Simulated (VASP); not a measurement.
# MgGaC4N4 (P-43m) in VASP: a series of runs

MgGaC4N4 is run at these levels: PBE; tasks: single point.

All numbers are computed with VASP 6.6.1; they aren't measurements. Logs are shortened: lines on timing, memory, paths and dates and some standing lists are left out, and cuts for length are marked.

## Step 1: The cell of the first run

The structure is cubic, space group P-43m (No. 215). The conventional cell has a = 6.033 Å, b = 6.033 Å, c = 6.033 Å, α = 90.00°, β = 90.00°, γ = 90.00°. Within 2.9 Å of Mg (site symmetry -43m) lie 4 C at 2.16 Å. Within 2.5 Å of Ga (site symmetry -43m) lie 4 N at 1.89 Å. C (site symmetry 3m) has 1 N at 1.18 Å within 1.6 Å. Within 1.6 Å of N (site symmetry 3m) lie 1 C at 1.18 Å.

## Step 2: Single point, PBE

INCAR

```
PREC = Accurate
ENCUT = 1330
EDIFF = 1E-6
ISMEAR = 0
SIGMA = 0.1
LREAL = F
LASPH = T
NELM = 120
ALGO = Normal
ISIF = 2
LWAVE = F
LCHARG = F
GGA = PE
NBANDS = 40
GGA_COMPAT = F
```

KPOINTS

```
Automatic mesh
0
Gamma
  4 4 4
```

POSCAR

```
MgGaC4N4
1.0
    6.0330575200      0.0000000000      0.0000000000
    0.0000000000      6.0330575200      0.0000000000
    0.0000000000      0.0000000000      6.0330575200
Mg Ga C N
1 1 4 4
Direct
    0.0000000000      0.0000000000      0.0000000000
    0.5000000000      0.5000000000      0.5000000000
    0.2068536058      0.2068536058      0.2068536058
    0.2068536058      0.7931463942      0.7931463942
    0.7931463942      0.2068536058      0.7931463942
    0.7931463942      0.7931463942      0.2068536058
    0.3195619084      0.3195619084      0.3195619084
    0.3195619084      0.6804380916      0.6804380916
    0.6804380916      0.3195619084      0.6804380916
    0.6804380916      0.6804380916      0.3195619084
```

Potentials or basis: VASP PAW PBE potentials, release 64 (Mg_sv, Ga_d, C_h, N_h).

Launch:

```
$ cat potpaw_PBE.64/Mg_sv/POTCAR potpaw_PBE.64/Ga_d/POTCAR potpaw_PBE.64/C_h/POTCAR potpaw_PBE.64/N_h/POTCAR > POTCAR
$ mpirun -np 1 vasp_std > vasp.out
```

OUTCAR:

```text
PREC = Accurate
   ENCUT = 1330
   EDIFF = 1E-6
   ISMEAR = 0
   LREAL = F
   LASPH = T
   NELM = 120
   ISIF = 2
   GGA = PE

 ion  position               nearest neighbor table
   1  0.000  0.000  0.000-
   2  0.500  0.500  0.500-   7 1.89   8 1.89   9 1.89  10 1.89
   3  0.207  0.207  0.207-   7 1.18
   4  0.207  0.793  0.793-   8 1.18
   5  0.793  0.207  0.793-   9 1.18
   6  0.793  0.793  0.207-  10 1.18
   7  0.320  0.320  0.320-   3 1.18   2 1.89
   8  0.320  0.680  0.680-   4 1.18   2 1.89
   9  0.680  0.320  0.680-   5 1.18   2 1.89
  10  0.680  0.680  0.320-   6 1.18   2 1.89

  LATTYP: Found a simple cubic cell.
 ALAT       =     6.0330575200

  Lattice vectors:

 A1 = (   6.0330575200,   0.0000000000,   0.0000000000)
 A2 = (   0.0000000000,   6.0330575200,   0.0000000000)
 A3 = (   0.0000000000,   0.0000000000,   6.0330575200)

Analysis of symmetry for initial positions (statically):
=====================================================================
 Subroutine PRICEL returns:
 Original cell was already a primitive cell.

 Routine SETGRP: Setting up the symmetry group for a
 simple cubic supercell.

 Subroutine GETGRP returns: Found 24 space group operations
 (whereof 24 operations were pure point group operations)
 out of a pool of 48 trial point group operations.

The static configuration has the point symmetry T_d .

Analysis of symmetry for dynamics (positions and initial velocities):
=====================================================================
 Subroutine PRICEL returns:
 Original cell was already a primitive cell.

 Routine SETGRP: Setting up the symmetry group for a
 simple cubic supercell.

 Subroutine GETGRP returns: Found 24 space group operations
 (whereof 24 operations were pure point group operations)
 out of a pool of 48 trial point group operations.

The dynamic configuration has the point symmetry T_d .

 Subroutine INISYM returns: Found 24 space group operations
 (whereof 24 operations are pure point group operations),
 and found     1 'primitive' translations

----------------------------------------------------------------------------------------

                                     Primitive cell

  volume of cell :     219.5899

  direct lattice vectors                    reciprocal lattice vectors
     6.033057520  0.000000000  0.000000000     0.165753434  0.000000000  0.000000000
     0.000000000  6.033057520  0.000000000     0.000000000  0.165753434  0.000000000
     0.000000000  0.000000000  6.033057520     0.000000000  0.000000000  0.165753434

  length of vectors
     6.033057520  6.033057520  6.033057520     0.165753434  0.165753434  0.165753434

  position of ions in fractional coordinates (direct lattice)
     0.000000000  0.000000000  0.000000000
     0.500000000  0.500000000  0.500000000
     0.206853606  0.206853606  0.206853606
     0.206853606  0.793146394  0.793146394
     0.793146394  0.206853606  0.793146394
     0.793146394  0.793146394  0.206853606
     0.319561908  0.319561908  0.319561908
     0.319561908  0.680438092  0.680438092
     0.680438092  0.319561908  0.680438092
     0.680438092  0.680438092  0.319561908

  ion indices of the primitive-cell ions
   primitive index   ion index
                 1           1
                 2           2
                 3           3
                 4           4
                 5           5
                 6           6
                 7           7
                 8           8
                 9           9
                10          10

----------------------------------------------------------------------------------------

 KPOINTS: Automatic mesh

Automatic generation of k-mesh.
 Grid dimensions read from file:
 generate k-points for:    4    4    4

 Generating k-lattice:

  Cartesian coordinates                     Fractional coordinates (reciprocal lattice)
     0.041438358  0.000000000  0.000000000     0.250000000  0.000000000  0.000000000
     0.000000000  0.041438358  0.000000000     0.000000000  0.250000000  0.000000000
     0.000000000  0.000000000  0.041438358     0.000000000  0.000000000  0.250000000

  Length of vectors
     0.041438358  0.041438358  0.041438358

  Shift w.r.t. Gamma in fractional coordinates (k-lattice)
     0.000000000  0.000000000  0.000000000

 Subroutine IBZKPT returns following result:
 ===========================================

 Found     10 irreducible k-points:

 Following reciprocal coordinates:
            Coordinates               Weight
  0.000000  0.000000  0.000000      1.000000
  0.250000  0.000000  0.000000      6.000000
  0.500000  0.000000  0.000000      3.000000
  0.250000  0.250000  0.000000     12.000000
  0.500000  0.250000  0.000000     12.000000
  0.500000  0.500000  0.000000      3.000000
  0.250000  0.250000  0.250000      8.000000
  0.500000  0.250000  0.250000     12.000000
  0.500000  0.500000  0.250000      6.000000
  0.500000  0.500000  0.500000      1.000000
   k-points           NKPTS =     10   k-points in BZ     NKDIM =     10   number of bands    NBANDS=     40
   number of dos      NEDOS =    301   number of ions     NIONS =     10
   total plane-waves  NPLWV = 373248
   dimension x,y,z NGX =    72 NGY =   72 NGZ =   72
   dimension x,y,z NGXF=   144 NGYF=  144 NGZF=  144
   ions per type =               1   1   4   4
   NGX,Y,Z   is equivalent  to a cutoff of  19.84, 19.84, 19.84 a.u.
   NGXF,Y,Z  is equivalent  to a cutoff of  39.68, 39.68, 39.68 a.u.
 SYSTEM =  unknown system
   PREC   = accura    normal or accurate (medium, high low for compatibility)
   ISTART =      0    job   : 0-new  1-cont  2-samecut
   ICHARG =      2    charge: 1-file 2-atom 10-const
   ISPIN  =      1    spin polarized calculation?
   LNONCOLLINEAR =      F non collinear calculations
   LSORBIT =      F    spin-orbit coupling
   LASPH  =      T    aspherical Exc in radial PAW
   ENCUT  = 1330.0 eV  97.75 Ry    9.89 a.u.  17.94 17.94 17.94*2*pi/ulx,y,z
   NELM   =    120;   NELMIN=  2; NELMDL= -5     # of ELM steps
   EDIFF  = 0.1E-05   stopping-criterion for ELM
   LREAL  =      F    real-space projection
   EDIFFG = 0.1E-04   stopping-criterion for IOM
   NSW    =      0    number of steps for IOM
   IBRION =     -1    ionic relax: 0-MD 1-quasi-New 2-CG
   NFREE  =      0    steps in history (QN), initial steepest desc. (CG)
   ISIF   =      2    stress and relaxation
   ISYM   =      2    0-nonsym 1-usesym 2-fastsym
   POTIM  = 0.5000    time-step for ionic-motion
   TEBEG  =    0.0;   TEEND  =   0.0 temperature during run
   PSTRESS=    0.0 pullay stress
   NELECT =      59.0000    total number of electrons
   NUPDOWN=      -1.0000    fix difference up-down
   EMIN   =  10.00;   EMAX   =-10.00  energy-range for DOS
   EFERMI =   0.00;   METHOD = LEGACY
   ISMEAR =     0;   SIGMA  =   0.10  broadening in eV -4-tet -1-fermi 0-gaus
   EFERMI_NEDOS =   21; number of points for ismear=-14 and -15
   IALGO  =     38    algorithm
   IMIX   =      4    mixing-type and parameters
     AMIX     =   0.40;   BMIX     =  1.00
     AMIX_MAG =   1.60;   BMIX_MAG =  1.00
  volume/ion in A,a.u.               =      21.96       148.19
  Fermi-wavevector in a.u.,A,eV,Ry     =   1.056383  1.996274 15.183352  1.115945
  Thomas-Fermi vector in A             =   2.191617
   LORBIT       =      0    0 simple, 1 ext, 2 COOP (PROOUT), +10 PAW based schemes
   GGA     = PE    functional components
   LHFCALC =     F    Hartree Fock is set to
   AEXX    =    0.0000 exact exchange contribution
   IVDW    =     0    specifies the selected vdW correction
   LEPSILON=     F    determine dielectric tensor
   LRPA    =     F    only Hartree local field effects (RPA)
 non-spin polarized calculation
 Gauss-broadening in eV      SIGMA  =   0.10
  energy-cutoff  :     1330.00
  volume of cell :      219.59
 maximum number of plane-waves:     24260
 NGX is ok and might be reduce to    72

 number of electron      58.9999999 magnetization

 Free energy of the ion-electron system (eV)
  ---------------------------------------------------
  ext. energy  EPLUGINS =         0.00000000
  ---------------------------------------------------
  free energy    TOTEN  =       -71.27852195 eV

  energy without entropy =      -71.23000461  energy(sigma->0) =      -71.25426328

 E-fermi :   2.0343     XC(G=0):  -6.8586

 val. band max:        1.9800188321   @ k =   0.2500   0.2500   0.0000
 cond. band min:       2.0345285925   @ k =   0.2500   0.0000   0.0000
 fundamental gap:      0.0545097604
 Fermi energy:         2.0342634912

 k-point     1 :       0.0000    0.0000    0.0000
  band No.  band energies     occupation
      1     -74.9424      2.00000
      2     -41.6975      2.00000
      3     -41.6975      2.00000
      4     -41.6975      2.00000
      5     -18.8747      2.00000
      6     -18.7165      2.00000
[... 32 lines left out ...]
     39       4.4383      0.00000
     40       7.6265      0.00000

 k-point     2 :       0.2500    0.0000    0.0000
  band No.  band energies     occupation
      1     -74.9424      2.00000
      2     -41.6975      2.00000
      3     -41.6975      2.00000
      4     -41.6975      2.00000
      5     -18.8655      2.00000
      6     -18.7255      2.00000
[... 32 lines left out ...]
     39       4.6251      0.00000
     40       6.5264      0.00000

 k-point     3 :       0.5000    0.0000    0.0000
  band No.  band energies     occupation
      1     -74.9424      2.00000
      2     -41.6975      2.00000
      3     -41.6975      2.00000
      4     -41.6975      2.00000
      5     -18.8549      2.00000
      6     -18.7360      2.00000
[... 32 lines left out ...]
     39       5.3151      0.00000
     40       5.4055      0.00000

 k-point     4 :       0.2500    0.2500    0.0000
  band No.  band energies     occupation
      1     -74.9424      2.00000
      2     -41.6975      2.00000
      3     -41.6975      2.00000
      4     -41.6975      2.00000
      5     -18.8577      2.00000
      6     -18.7260      2.00000
[... 32 lines left out ...]
     39       4.8203      0.00000
     40       6.5922      0.00000

 k-point     5 :       0.5000    0.2500    0.0000
  band No.  band energies     occupation
      1     -74.9424      2.00000
      2     -41.6975      2.00000
      3     -41.6975      2.00000
      4     -41.6975      2.00000
      5     -18.8489      2.00000
      6     -18.7332      2.00000
[... 32 lines left out ...]
     39       5.5058      0.00000
     40       5.5553      0.00000

 k-point     6 :       0.5000    0.5000    0.0000
  band No.  band energies     occupation
      1     -74.9424      2.00000
      2     -41.6975      2.00000
      3     -41.6975      2.00000
      4     -41.6975      2.00000
      5     -18.8423      2.00000
      6     -18.7283      2.00000
[... 32 lines left out ...]
     39       6.0384      0.00000
     40       6.0988      0.00000

 k-point     7 :       0.2500    0.2500    0.2500
  band No.  band energies     occupation
      1     -74.9424      2.00000
      2     -41.6975      2.00000
      3     -41.6975      2.00000
      4     -41.6975      2.00000
      5     -18.8514      2.00000
      6     -18.7270      2.00000
[... 32 lines left out ...]
     39       4.9799      0.00000
     40       6.5698      0.00000

 k-point     8 :       0.5000    0.2500    0.2500
  band No.  band energies     occupation
      1     -74.9424      2.00000
      2     -41.6975      2.00000
      3     -41.6975      2.00000
      4     -41.6975      2.00000
      5     -18.8444      2.00000
      6     -18.7315      2.00000
[... 32 lines left out ...]
     39       5.5581      0.00000
     40       5.6456      0.00000

 k-point     9 :       0.5000    0.5000    0.2500
  band No.  band energies     occupation
      1     -74.9424      2.00000
      2     -41.6975      2.00000
      3     -41.6975      2.00000
      4     -41.6975      2.00000
      5     -18.8396      2.00000
      6     -18.7282      2.00000
[... 32 lines left out ...]
     39       5.8605      0.00000
     40       5.9494      0.00000

 k-point    10 :       0.5000    0.5000    0.5000
  band No.  band energies     occupation
      1     -74.9424      2.00000
      2     -41.6975      2.00000
      3     -41.6975      2.00000
      4     -41.6975      2.00000
      5     -18.8368      2.00000
      6     -18.7281      2.00000
[... 32 lines left out ...]
     39       5.6831      0.00000
     40       5.6831      0.00000

------------------------ aborting loop because EDIFF is reached ----------------------------------------

  FORCE on cell =-STRESS in cart. coord.  units (eV):
  Direction    XX          YY          ZZ          XY          YZ          ZX
  --------------------------------------------------------------------------------------
  -------------------------------------------------------------------------------------
  Total        0.2038588      0.2038588      0.2038588      0.0000000     -0.0000000      0.0000000
  in kB        1.4873994      1.4873994      1.4873994      0.0000000     -0.0000000      0.0000000
  external PRESSURE =       1.4873994 kB  Pullay stress =       0.0000000 kB

 VOLUME and BASIS-vectors are now :
 -----------------------------------------------------------------------------
  energy-cutoff  :     1330.00
  volume of cell :      219.59
      direct lattice vectors                 reciprocal lattice vectors
     6.033057520  0.000000000  0.000000000     0.165753434  0.000000000  0.000000000
     0.000000000  6.033057520  0.000000000     0.000000000  0.165753434  0.000000000
     0.000000000  0.000000000  6.033057520     0.000000000  0.000000000  0.165753434

 POSITION                                       TOTAL-FORCE (eV/Angst)
 -----------------------------------------------------------------------------------
      0.00000      0.00000      0.00000         0.000000      0.000000     -0.000000
      3.01653      3.01653      3.01653         0.000000      0.000000     -0.000000
      1.24796      1.24796      1.24796         0.002119      0.002119      0.002119
      1.24796      4.78510      4.78510         0.002119     -0.002119     -0.002119
      4.78510      1.24796      4.78510        -0.002119      0.002119     -0.002119
      4.78510      4.78510      1.24796        -0.002119     -0.002119      0.002119
      1.92794      1.92794      1.92794         0.034139      0.034139      0.034139
      1.92794      4.10512      4.10512         0.034139     -0.034139     -0.034139
      4.10512      1.92794      4.10512        -0.034139      0.034139     -0.034139
      4.10512      4.10512      1.92794        -0.034139     -0.034139      0.034139
 -----------------------------------------------------------------------------------
    total drift:                               -0.000000     -0.000000      0.000000

  FREE ENERGIE OF THE ION-ELECTRON SYSTEM (eV)
  ---------------------------------------------------
  free  energy   TOTEN  =       -71.2785219515 eV

  energy  without entropy=      -71.2300046116  energy(sigma->0) =      -71.25426328
```

Run time: 12 min. Hardware: 1 thread of AMD EPYC, shared host; peak memory 0.91 GiB.

What came out:

```yaml
Free_energy: -71.2785 eV
Pressure: 0.1 GPa
Largest_force: 0.059 eV/Å
Band_gap_on_the_k_mesh: zero (an odd number of electrons rules out a gap without spin polarisation)
```

Forces in eV/Å, atoms in the order of the input:
```
Mg   0.000  0.000  0.000
Ga   0.000  0.000  0.000
C    0.002  0.002  0.002
C    0.002 -0.002 -0.002
C   -0.002  0.002 -0.002
C   -0.002 -0.002  0.002
N    0.034  0.034  0.034
N    0.034 -0.034 -0.034
N   -0.034  0.034 -0.034
N   -0.034 -0.034  0.034
```

Caveat: an odd number of electrons without spin polarisation forces a metal; a magnetic or distorted state may lie lower.

(Continued in part 2 of 2.)

The gap in the log of VASP goes by the Fermi energy; the results here count the filled bands.